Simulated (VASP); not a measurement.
# Fe in VASP: single point with PBE

Aim: the single point of Fe with PBE.

All numbers are computed with VASP 6.6.1; they aren't measurements. Logs are shortened: lines on timing, memory, paths and dates and some standing lists are left out, and cuts for length are marked.

## 1. The cell of the first run

The cell holds a wire or tube with vacuum around it, 4 atoms: a = 11.300 Å, b = 9.300 Å, c = 4.824 Å, α = 90.00°, β = 90.00°, γ = 90.00°.

## 2. Single point, PBE, collinear spin, ferromagnetic start

The input, INCAR:

```
PREC = Accurate
ENCUT = 510
EDIFF = 1E-6
ISMEAR = 0
SIGMA = 0.05
LREAL = F
LASPH = T
NELM = 200
ALGO = Normal
ISIF = 2
LWAVE = F
LCHARG = T
ISPIN = 2
MAGMOM = 2.44 2.44 2.44 2.44
LORBIT = 11
LMAXMIX = 4
GGA = PE
LELF = T
LVHAR = T
NBANDS = 44
GGA_COMPAT = F
```

The input, KPOINTS:

```
regular mesh
0
Gamma
  1 1 15
```

The input, POSCAR:

```
Fe
1.0
   11.3000000000      0.0000000000      0.0000000000
    0.0000000000      9.3000000000      0.0000000000
    0.0000000000      0.0000000000      4.8242569733
Fe
4
Direct
    0.4040364226      0.5000000000      0.0000000000
    0.4040364226      0.5000000000      0.5000000000
    0.5959635774      0.5000000000      0.0000000000
    0.5959635774      0.5000000000      0.5000000000
```

Potentials or basis: VASP PAW PBE potentials, release 64 (Fe_sv).

Command:

```sh
$ cat potpaw_PBE.64/Fe_sv/POTCAR > POTCAR
$ mpirun -np 1 vasp_std > vasp.out
```

OUTCAR:

```text
PREC = Accurate
   ENCUT = 510
   EDIFF = 1E-6
   ISMEAR = 0
   LREAL = F
   LASPH = T
   NELM = 200
   ISIF = 2
   ISPIN = 2
   LORBIT = 11
   GGA = PE

 ion  position               nearest neighbor table
   1  0.404  0.500  0.000-   3 2.17   2 2.41   2 2.41
   2  0.404  0.500  0.500-   4 2.17   1 2.41   1 2.41
   3  0.596  0.500  0.000-   1 2.17   4 2.41   4 2.41
   4  0.596  0.500  0.500-   2 2.17   3 2.41   3 2.41

  LATTYP: Found a simple orthorhombic cell.
 ALAT       =     4.8242569733
 B/A-ratio  =     1.9277580053
 C/A-ratio  =     2.3423296194

  Lattice vectors:

 A1 = (   0.0000000000,   0.0000000000,  -4.8242569733)
 A2 = (   0.0000000000,   9.3000000000,   0.0000000000)
 A3 = (  11.3000000000,   0.0000000000,   0.0000000000)

Analysis of symmetry for initial positions (statically):
=====================================================================
 Subroutine PRICEL returns following result:

  LATTYP: Found a simple orthorhombic cell.
 ALAT       =     2.4121284866
 B/A-ratio  =     3.8555160106
 C/A-ratio  =     4.6846592387
[... 12 lines left out ...]
 Subroutine GETGRP returns: Found  8 space group operations
 (whereof  8 operations were pure point group operations)
 out of a pool of  8 trial point group operations.

The static configuration has the point symmetry D_2h.

Analysis of symmetry for dynamics (positions and initial velocities):
=====================================================================
 Subroutine PRICEL returns following result:

  LATTYP: Found a simple orthorhombic cell.
 ALAT       =     2.4121284866
 B/A-ratio  =     3.8555160106
 C/A-ratio  =     4.6846592387
[... 12 lines left out ...]
 Subroutine GETGRP returns: Found  8 space group operations
 (whereof  8 operations were pure point group operations)
 out of a pool of  8 trial point group operations.

The dynamic configuration has the point symmetry D_2h.

Analysis of structural, dynamic, and magnetic symmetry:
=====================================================================
 Subroutine PRICEL returns following result:

  LATTYP: Found a simple orthorhombic cell.
 ALAT       =     2.4121284866
 B/A-ratio  =     3.8555160106
 C/A-ratio  =     4.6846592387
[... 12 lines left out ...]
 Subroutine GETGRP returns: Found  8 space group operations
 (whereof  8 operations were pure point group operations)
 out of a pool of  8 trial point group operations.

The overall configuration has the point symmetry D_2h.

 Subroutine INISYM returns: Found  8 space group operations
 (whereof  8 operations are pure point group operations),
 and found     2 'primitive' translations

----------------------------------------------------------------------------------------

                                     Primitive cell

  volume of cell :     253.4906

  direct lattice vectors                    reciprocal lattice vectors
     0.000000000  0.000000000 -2.412128487     0.000000000  0.000000000 -0.414571614
     0.000000000  9.300000000  0.000000000     0.000000000  0.107526882  0.000000000
    11.300000000  0.000000000  0.000000000     0.088495575  0.000000000  0.000000000

  length of vectors
     2.412128487  9.300000000 11.300000000     0.414571614  0.107526882  0.088495575

  position of ions in fractional coordinates (direct lattice)
     0.000000000  0.500000000  0.404036423
     0.000000000  0.500000000  0.595963577

  ion indices of the primitive-cell ions
   primitive index   ion index
                 1           1
                 2           3

----------------------------------------------------------------------------------------

 KPOINTS: regular mesh

Automatic generation of k-mesh.
 Grid dimensions read from file:
 generate k-points for:    1    1   15

 Generating k-lattice:

  Cartesian coordinates                     Fractional coordinates (reciprocal lattice)
     0.088495575  0.000000000  0.000000000     1.000000000  0.000000000  0.000000000
     0.000000000  0.107526882  0.000000000     0.000000000  1.000000000  0.000000000
     0.000000000  0.000000000  0.013819054     0.000000000  0.000000000  0.066666667

  Length of vectors
     0.088495575  0.107526882  0.013819054

  Shift w.r.t. Gamma in fractional coordinates (k-lattice)
     0.000000000  0.000000000  0.000000000

 Subroutine IBZKPT returns following result:
 ===========================================

 Found      8 irreducible k-points:

 Following reciprocal coordinates:
            Coordinates               Weight
  0.000000  0.000000  0.000000      1.000000
  0.000000  0.000000  0.066667      2.000000
  0.000000  0.000000  0.133333      2.000000
  0.000000  0.000000  0.200000      2.000000
  0.000000  0.000000  0.266667      2.000000
  0.000000  0.000000  0.333333      2.000000
  0.000000  0.000000  0.400000      2.000000
  0.000000  0.000000  0.466667      2.000000
   k-points           NKPTS =      8   k-points in BZ     NKDIM =      8   number of bands    NBANDS=     44
   number of dos      NEDOS =    301   number of ions     NIONS =      4
   total plane-waves  NPLWV = 211680
   dimension x,y,z NGX =    84 NGY =   70 NGZ =   36
   dimension x,y,z NGXF=   168 NGYF=  140 NGZF=   72
   ions per type =               4
   NGX,Y,Z   is equivalent  to a cutoff of  12.36, 12.51, 12.41 a.u.
   NGXF,Y,Z  is equivalent  to a cutoff of  24.72, 25.03, 24.81 a.u.
 SYSTEM =  unknown system
   PREC   = accura    normal or accurate (medium, high low for compatibility)
   ISTART =      0    job   : 0-new  1-cont  2-samecut
   ICHARG =      2    charge: 1-file 2-atom 10-const
   ISPIN  =      2    spin polarized calculation?
   LNONCOLLINEAR =      F non collinear calculations
   LSORBIT =      F    spin-orbit coupling
   LASPH  =      T    aspherical Exc in radial PAW
   ENCUT  =  510.0 eV  37.48 Ry    6.12 a.u.  20.81 17.12  8.88*2*pi/ulx,y,z
   NELM   =    200;   NELMIN=  2; NELMDL= -5     # of ELM steps
   EDIFF  = 0.1E-05   stopping-criterion for ELM
   LREAL  =      F    real-space projection
   EDIFFG = 0.1E-04   stopping-criterion for IOM
   NSW    =      0    number of steps for IOM
   IBRION =     -1    ionic relax: 0-MD 1-quasi-New 2-CG
   NFREE  =      0    steps in history (QN), initial steepest desc. (CG)
   ISIF   =      2    stress and relaxation
   ISYM   =      2    0-nonsym 1-usesym 2-fastsym
   POTIM  = 0.5000    time-step for ionic-motion
   TEBEG  =    0.0;   TEEND  =   0.0 temperature during run
   PSTRESS=    0.0 pullay stress
   NELECT =      64.0000    total number of electrons
   NUPDOWN=      -1.0000    fix difference up-down
   EMIN   =  10.00;   EMAX   =-10.00  energy-range for DOS
   EFERMI =   0.00;   METHOD = LEGACY
   ISMEAR =     0;   SIGMA  =   0.05  broadening in eV -4-tet -1-fermi 0-gaus
   EFERMI_NEDOS =   21; number of points for ismear=-14 and -15
   IALGO  =     38    algorithm
   IMIX   =      4    mixing-type and parameters
     AMIX     =   0.40;   BMIX     =  1.00
     AMIX_MAG =   1.60;   BMIX_MAG =  1.00
  volume/ion in A,a.u.               =     126.75       855.32
  Fermi-wavevector in a.u.,A,eV,Ry     =   0.821241  1.551921  9.176280  0.674438
  Thomas-Fermi vector in A             =   1.932366
   LORBIT       =     11    0 simple, 1 ext, 2 COOP (PROOUT), +10 PAW based schemes
   GGA     = PE    functional components
   LHFCALC =     F    Hartree Fock is set to
   AEXX    =    0.0000 exact exchange contribution
   IVDW    =     0    specifies the selected vdW correction
   LEPSILON=     F    determine dielectric tensor
   LRPA    =     F    only Hartree local field effects (RPA)
 spin polarized calculation
 Gauss-broadening in eV      SIGMA  =   0.05
  energy-cutoff  :      510.00
  volume of cell :      506.98
 maximum number of plane-waves:     13278
 NGX is ok and might be reduce to    84

 number of electron      64.0000000 magnetization       9.7600000

 number of electron      63.9999858 magnetization      12.5316988

 Free energy of the ion-electron system (eV)
  ---------------------------------------------------
  ext. energy  EPLUGINS =         0.00000000
  ---------------------------------------------------
  free energy    TOTEN  =       -23.16547738 eV

  energy without entropy =      -23.15829291  energy(sigma->0) =      -23.16188514

 E-fermi :  -2.3497     XC(G=0):  -2.8200

 val. band max:       -2.3819025677   @ k =   0.0000   0.0000   0.4667
 cond. band min:      -2.3447152228   @ k =   0.0000   0.0000   0.2667
 fundamental gap:      0.0371873450
 Fermi energy:        -2.3496806326

 spin component 1

 k-point     1 :       0.0000    0.0000    0.0000
  band No.  band energies     occupation
      1     -90.6916      1.00000
      2     -90.6485      1.00000
      3     -90.6204      1.00000
      4     -90.5785      1.00000
      5     -56.9011      1.00000
      6     -56.8962      1.00000
[... 365 lines left out ...]
     43       0.8826      0.00000
     44       1.3654      0.00000
 Fermi energy:        -2.3496806326

 spin component 2

 k-point     1 :       0.0000    0.0000    0.0000
  band No.  band energies     occupation
      1     -87.4422      1.00000
      2     -87.3947      1.00000
      3     -87.3640      1.00000
      4     -87.3179      1.00000
      5     -53.7652      1.00000
      6     -53.7613      1.00000
[... 365 lines left out ...]
     43       1.6139      0.00000
     44       2.0677      0.00000

------------------------ aborting loop because EDIFF is reached ----------------------------------------

  FORCE on cell =-STRESS in cart. coord.  units (eV):
  Direction    XX          YY          ZZ          XY          YZ          ZX
  --------------------------------------------------------------------------------------
  -------------------------------------------------------------------------------------
  Total       -0.6064174     -0.7327733     -0.7449548      0.0000000      0.0000000      0.0000000
  in kB       -1.9164188     -2.3157324     -2.3542290      0.0000000      0.0000000      0.0000000
  external PRESSURE =      -2.1954601 kB  Pullay stress =       0.0000000 kB

 VOLUME and BASIS-vectors are now :
 -----------------------------------------------------------------------------
  energy-cutoff  :      510.00
  volume of cell :      506.98
      direct lattice vectors                 reciprocal lattice vectors
    11.300000000  0.000000000  0.000000000     0.088495575  0.000000000  0.000000000
     0.000000000  9.300000000  0.000000000     0.000000000  0.107526882  0.000000000
     0.000000000  0.000000000  4.824256973     0.000000000  0.000000000  0.207285807

 POSITION                                       TOTAL-FORCE (eV/Angst)
 -----------------------------------------------------------------------------------
      4.56561      4.65000      0.00000        -0.008721      0.000000     -0.000000
      4.56561      4.65000      2.41213        -0.008721      0.000000      0.000000
      6.73439      4.65000      0.00000         0.008721     -0.000000      0.000000
      6.73439      4.65000      2.41213         0.008721     -0.000000     -0.000000
 -----------------------------------------------------------------------------------
    total drift:                                0.000000      0.000000      0.000000

  FREE ENERGIE OF THE ION-ELECTRON SYSTEM (eV)
  ---------------------------------------------------
  free  energy   TOTEN  =       -23.1654773763 eV

  energy  without entropy=      -23.1582929123  energy(sigma->0) =      -23.16188514

 total charge

# of ion       s       p       d       tot
------------------------------------------
    1        2.204   5.964   5.612  13.781
    2        2.204   5.964   5.612  13.781
    3        2.204   5.964   5.612  13.781
    4        2.204   5.964   5.612  13.781
--------------------------------------------------
tot          8.816  23.858  22.449  55.123

 magnetization (x)

# of ion       s       p       d       tot
------------------------------------------
    1        0.020   0.008   2.734   2.762
    2        0.020   0.008   2.734   2.762
    3        0.020   0.008   2.734   2.762
    4        0.020   0.008   2.734   2.762
--------------------------------------------------
tot          0.079   0.033  10.937  11.048
```

It took 6.1 min on 1 thread of Intel Xeon 6975P-C (Granite Rapids), shared host; peak memory 0.73 GiB.

Results:

```
Free energy                                           : -23.1655 eV
Largest force                                         : 0.009 eV/Å
Net moment                                            : 12.53 μB per cell
Site moments                                          : Fe +2.76 μB
Valence electrons inside the program's atomic spheres : Fe 13.78
```

Forces on the atoms (eV/Å):
```
Fe  -0.009  0.000  0.000
Fe  -0.009  0.000  0.000
Fe   0.009  0.000  0.000
Fe   0.009  0.000  0.000
```
